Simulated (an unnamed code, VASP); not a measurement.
**ZrSe2 in VASP and in the unnamed code**

File INCAR:

```
ALGO     = Normal         # electronic algorithm
EDIFF    = 1E-7           # SCF threshold, eV
EDIFFG   = -0.01          # ionic threshold
ENCUT    = 450            # plane-wave cutoff, eV
GGA      = PE             # functional
GGA_COMPAT= False        
IBRION   = 2              # ionic algorithm
ISIF     = 2              # what is computed and relaxed
ISMEAR   = 0              # smearing method
IVDW     = 12             # dispersion correction
LASPH    = True           # aspherical terms in the spheres
LCHARG   = False          # write CHGCAR
LREAL    = False          # projectors in reciprocal space
LWAVE    = False          # write WAVECAR
NELM     = 120            # most SCF steps
NELMIN   = 4            
NSW      = 60             # ionic steps
PREC     = Accurate       # precision mode
SIGMA    = 0.1            # smearing width, eV
```

Contents of KPOINTS:

```
k-points
0
Gamma
  12 12 8
```

POSCAR

```
ZrSe2
1.0
    3.7980000000      0.0000000000      0.0000000000
   -1.8990000000      3.2891644836      0.0000000000
    0.0000000000      0.0000000000      6.1920000000
Zr Se
1 2
Direct
    0.0000000000      0.0000000000      0.0000000000
    0.3333333333      0.6666666667      0.2500000000
    0.6666666667      0.3333333333      0.7500000000
```

Input for the unnamed code:

```yaml
crystal:
  lattice:
    - [3.798, 0.0, 0.0]
    - [-1.899, 3.2891644836, 0.0]
    - [0.0, 0.0, 6.192]
  atoms:
    - { symbol: Zr, position: [0.0, 0.0, 0.0] }
    - { symbol: Se, position: [0.3333333333, 0.6666666667, 0.25] }
    - { symbol: Se, position: [0.6666666667, 0.3333333333, 0.75] }
basis:
  ecutwfc: 420
kpoints:
  mp_grid: { grid: [12, 12, 8] }
hamiltonian:
  xc: pbe
  dispersion: d3bj
scf:
  occupations: { method: gaussian, width: 0.1 }
output:
  forces: true
  stress: true
  eigenvalues: true
relax:
  adjacent_minimum: "off"
  f_tol: 0.01
  max_steps: 40
```

Alike in both runs: task relaxation of the atoms; functional PBE; dispersion D3(BJ); k mesh 12 × 12 × 8; occupations gaussian, width 0.1 eV; no spin polarisation.

|  | VASP | unnamed code |
| --- | --- | --- |
| version | VASP 6.6.1 | unnamed code |
| potentials or method | VASP PAW PBE potentials, release 64 (Zr_sv, Se) | scalar-relativistic, plane waves, PAW |
| plane-wave cutoff (eV) | 450 | 420 |
| valence electrons in the cell | 24 | 44 |

VASP gave:

| Quantity | Value |
| --- | --- |
| gap on the k mesh at the Fermi level, each at its own relaxed structure (eV) | 0.29 |

Which values does the unnamed code return?

gap on the k mesh at the Fermi level, each at its own relaxed structure (eV): 0.30.

VASP's potentials hold 24 valence electrons a cell and the unnamed code's 44, so a difference there can come from the potentials and not from the codes. The unnamed code's warnings: stress scf threshold loose.

Run times:

|  | VASP | unnamed code |
| --- | --- | --- |
| wall time | not given | 22 s |
| run on | 1 core | 1 thread |
| processor | Intel Xeon Platinum 8488C (Sapphire Rapids) | AMD EPYC 9R45 (Zen 5) |
| launch command | `mpirun -np 1 vasp_std > vasp.out` | `dft run input.yaml --threads 1 --pin off --max-ram 2560MiB --backend cpu --events-out ev --progress --plain --runs-dir out` |

Each run was timed once on a host shared with other jobs, which can slow it. The unnamed code's time covers its whole relaxation, of 4 steps. The unnamed code was a development build. These times show the scale of the cost.
